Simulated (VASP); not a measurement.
# MgS (I-4m2) in VASP: single point with PBEsol

Aim: the single point of MgS with PBEsol.

All numbers are computed with VASP 6.6.1; they aren't measurements. Logs are shortened: lines on timing, memory, paths and dates and some standing lists are left out, and cuts for length are marked.

## (1) The cell of the first run

Symmetry: I-4m2, No. 119, tetragonal system. Conventional cell: a = 3.956 Å, b = 3.956 Å, c = 5.732 Å, α = 90.00°, β = 90.00°, γ = 90.00°. Within 3.2 Å of Mg (site symmetry -4m2) lie 4 S at 2.44 Å. Within 3.2 Å of S (site symmetry -4m2) lie 4 Mg at 2.44 Å.

## (2) Single point, PBEsol, non-collinear spin, zero start, spin-orbit coupling

INCAR

```
SYSTEM = MgS
ALGO = Normal ; EDIFF = 1E-6
ENCUT = 600 ; GGA = PS
GGA_COMPAT = .FALSE. ; ISIF = 2
ISMEAR = 0 ; LASPH = .TRUE.
LCHARG = .FALSE. ; LORBIT = 11
LORBMOM = .TRUE. ; LREAL = .FALSE.
LSORBIT = .TRUE. ; LWAVE = .FALSE.
MAGMOM = 0 0 0 0 0 0 ; NBANDS = 20
NELM = 200 ; PREC = Accurate
SIGMA = 0.01
```

KPOINTS

```
k-points
0
G
  6 6 6
  0 0 0
```

POSCAR

```
MgS
1.0
    0.0000000000      2.7974445212      2.8660946544
    2.7974445212      0.0000000000      2.8660946544
    2.7974445212      2.7974445212      0.0000000000
Mg S
1 1
Direct
    0.0000000000      0.0000000000      0.0000000000
    0.2500000000      0.2500000000      0.2500000000
```

Potentials or basis: VASP PAW PBE potentials, release 64 (Mg, S).

Launch:

```
cat potpaw_PBE.64/Mg/POTCAR potpaw_PBE.64/S/POTCAR > POTCAR
mpirun -np 1 vasp_ncl > vasp.out
```

OUTCAR:

```text
SYSTEM = MgS
   EDIFF = 1E-6
   ENCUT = 600
   GGA = PS
   ISIF = 2
   ISMEAR = 0
   LASPH = .TRUE.
   LORBIT = 11
   LREAL = .FALSE.
   LSORBIT = .TRUE.
   NELM = 200
   PREC = Accurate

 ion  position               nearest neighbor table
   1  0.000  0.000  0.000-   2 2.44   2 2.44   2 2.44   2 2.44
   2  0.250  0.250  0.250-   1 2.44   1 2.44   1 2.44   1 2.44

  LATTYP: Found a body centered tetragonal cell.
 ALAT       =     3.9561839819
 C/A-ratio  =     1.4489187902

  Lattice vectors:

 A1 = (  -2.7974445212,   0.0000000000,   2.8660946544)
 A2 = (   2.7974445212,   0.0000000000,   2.8660946544)
 A3 = (   0.0000000000,   2.7974445212,  -2.8660946544)

Analysis of symmetry for initial positions (statically):
=====================================================================
 Subroutine PRICEL returns:
 Original cell was already a primitive cell.

 Routine SETGRP: Setting up the symmetry group for a
 body centered tetragonal supercell.

 Subroutine GETGRP returns: Found  8 space group operations
 (whereof  8 operations were pure point group operations)
 out of a pool of 16 trial point group operations.

The static configuration has the point symmetry D_2d.

Analysis of symmetry for dynamics (positions and initial velocities):
=====================================================================
 Subroutine PRICEL returns:
 Original cell was already a primitive cell.

 Routine SETGRP: Setting up the symmetry group for a
 body centered tetragonal supercell.

 Subroutine GETGRP returns: Found  8 space group operations
 (whereof  8 operations were pure point group operations)
 out of a pool of 16 trial point group operations.

The dynamic configuration has the point symmetry D_2d.

Analysis of structural, dynamic, and magnetic symmetry:
=====================================================================
 Subroutine PRICEL returns:
 Original cell was already a primitive cell.

 Routine SETGRP: Setting up the symmetry group for a
 body centered tetragonal supercell.

 Subroutine GETGRP returns: Found  8 space group operations
 (whereof  8 operations were pure point group operations)
 out of a pool of 16 trial point group operations.

The overall configuration has the point symmetry D_2d.

 Subroutine INISYM returns: Found  8 space group operations
 (whereof  8 operations are pure point group operations),
 and found     1 'primitive' translations

----------------------------------------------------------------------------------------

[... 728 lines left out ...]
    total drift:                                0.000000      0.000000      0.000000

  FREE ENERGIE OF THE ION-ELECTRON SYSTEM (eV)
  ---------------------------------------------------
  free  energy   TOTEN  =        -8.9169963907 eV

  energy  without entropy=       -8.9169963907  energy(sigma->0) =       -8.91699639

 orbital moment (x)

 # of ion     p       d       tot
 ----------------------------------------
  1        -0.000   0.000  -0.000
  2         0.000   0.000   0.000
 ----------------------------------------
            0.000   0.000   0.000

 orbital moment (y)

 # of ion     p       d       tot
 ----------------------------------------
  1         0.000  -0.000   0.000
  2        -0.000   0.000  -0.000
 ----------------------------------------
           -0.000  -0.000  -0.000

 orbital moment (z)

 # of ion     p       d       tot
 ----------------------------------------
  1         0.000   0.000   0.000
  2         0.000   0.000   0.000
 ----------------------------------------
            0.000   0.000   0.000

 Spin-Orbit-Coupling matrix elements

 Ion:    1  E_soc:     -0.0000463
 l=   1
     0.0000000    -0.0000077    -0.0000077
    -0.0000077     0.0000000    -0.0000077
    -0.0000077    -0.0000077     0.0000000
 l=   2
     0.0000000    -0.0000000     0.0000000    -0.0000000    -0.0000000
    -0.0000000     0.0000000    -0.0000000    -0.0000000    -0.0000000
     0.0000000    -0.0000000     0.0000000    -0.0000000     0.0000000
    -0.0000000    -0.0000000    -0.0000000     0.0000000    -0.0000000
    -0.0000000    -0.0000000     0.0000000    -0.0000000     0.0000000
 l=   3
     0.0000000     0.0000000     0.0000000     0.0000000     0.0000000     0.0000000     0.0000000
     0.0000000     0.0000000     0.0000000     0.0000000     0.0000000     0.0000000     0.0000000
     0.0000000     0.0000000     0.0000000     0.0000000     0.0000000     0.0000000     0.0000000
     0.0000000     0.0000000     0.0000000     0.0000000     0.0000000     0.0000000     0.0000000
     0.0000000     0.0000000     0.0000000     0.0000000     0.0000000     0.0000000     0.0000000
     0.0000000     0.0000000     0.0000000     0.0000000     0.0000000     0.0000000     0.0000000
     0.0000000     0.0000000     0.0000000     0.0000000     0.0000000     0.0000000     0.0000000

 Ion:    2  E_soc:     -0.0016432
 l=   1
     0.0000000    -0.0002735    -0.0002745
    -0.0002735     0.0000000    -0.0002735
    -0.0002745    -0.0002735     0.0000000
 l=   2
     0.0000000     0.0000000     0.0000000     0.0000000     0.0000000
     0.0000000     0.0000000     0.0000000     0.0000000     0.0000000
     0.0000000     0.0000000     0.0000000     0.0000000     0.0000000
     0.0000000     0.0000000     0.0000000     0.0000000     0.0000000
     0.0000000     0.0000000     0.0000000     0.0000000     0.0000000
 l=   3
     0.0000000     0.0000000     0.0000000     0.0000000     0.0000000     0.0000000     0.0000000
     0.0000000     0.0000000     0.0000000     0.0000000     0.0000000     0.0000000     0.0000000
     0.0000000     0.0000000     0.0000000     0.0000000     0.0000000     0.0000000     0.0000000
     0.0000000     0.0000000     0.0000000     0.0000000     0.0000000     0.0000000     0.0000000
     0.0000000     0.0000000     0.0000000     0.0000000     0.0000000     0.0000000     0.0000000
     0.0000000     0.0000000     0.0000000     0.0000000     0.0000000     0.0000000     0.0000000
     0.0000000     0.0000000     0.0000000     0.0000000     0.0000000     0.0000000     0.0000000

 total charge

# of ion       s       p       d       tot
------------------------------------------
    1        0.166   0.149   0.039   0.354
    2        1.305   2.488   0.000   3.792
--------------------------------------------------
tot          1.470   2.636   0.039   4.146

 magnetization (x)

# of ion       s       p       d       tot
------------------------------------------
    1       -0.000   0.000   0.000  -0.000
    2        0.000   0.000   0.000   0.000
--------------------------------------------------
tot         -0.000   0.000   0.000  -0.000

 magnetization (y)

# of ion       s       p       d       tot
------------------------------------------
    1        0.000   0.000   0.000   0.000
    2        0.000  -0.000   0.000  -0.000
--------------------------------------------------
tot          0.000  -0.000   0.000   0.000

 magnetization (z)

# of ion       s       p       d       tot
------------------------------------------
    1        0.000  -0.000   0.000   0.000
    2        0.000  -0.000   0.000  -0.000
--------------------------------------------------
tot          0.000  -0.000   0.000   0.000
```

OSZICAR:

```text
N       E                     dE             d eps       ncg     rms          rms(c)
DAV:   1     0.316408643332E+02    0.31641E+02   -0.32046E+03  1640   0.722E+02
DAV:   2    -0.619789243507E+01   -0.37839E+02   -0.34447E+02  2168   0.127E+02
DAV:   3    -0.936387356678E+01   -0.31660E+01   -0.31449E+01  2152   0.371E+01
DAV:   4    -0.939988557193E+01   -0.36012E-01   -0.36000E-01  1924   0.464E+00
DAV:   5    -0.940042895059E+01   -0.54338E-03   -0.54336E-03  1996   0.601E-01    0.376E+00
DAV:   6    -0.895442340339E+01    0.44601E+00   -0.52005E-01  1848   0.422E+00    0.270E+00
DAV:   7    -0.891579970131E+01    0.38624E-01   -0.15460E-01  1856   0.225E+00    0.200E+00
DAV:   8    -0.891811336254E+01   -0.23137E-02   -0.12913E-02  1812   0.845E-01    0.113E+00
DAV:   9    -0.891699554329E+01    0.11178E-02   -0.12479E-03  1860   0.261E-01    0.411E-01
DAV:  10    -0.891695388151E+01    0.41662E-04   -0.12412E-04  1944   0.706E-02    0.276E-01
DAV:  11    -0.891699109296E+01   -0.37211E-04   -0.16843E-04  1784   0.732E-02    0.259E-02
DAV:  12    -0.891699627285E+01   -0.51799E-05   -0.62451E-06  1888   0.159E-02    0.970E-03
DAV:  13    -0.891699639067E+01   -0.11782E-06   -0.24429E-07  1452   0.365E-03
   1 F= -.89169964E+01 E0= -.89169964E+01  d E =-.335420E-25  mag=    -0.0000     0.0000     0.0000
```

Run time: 91 s. Hardware: 1 thread of Intel Xeon 8481C, shared host; peak memory 0.33 GiB.

What came out:

```
Free energy                                           : -8.9170 eV
Pressure                                              : 0.3 GPa
Net moment                                            : 0.00 μB per cell
Valence electrons inside the program's atomic spheres : Mg 0.35; S 3.79
```

Moments on the atoms (μB; x, y, z):
```
Mg  0.00 0.00 0.00
S   0.00 0.00 0.00
```

Caveat: the PAW data sets were made with another functional, which shifts forces and pressure a little.
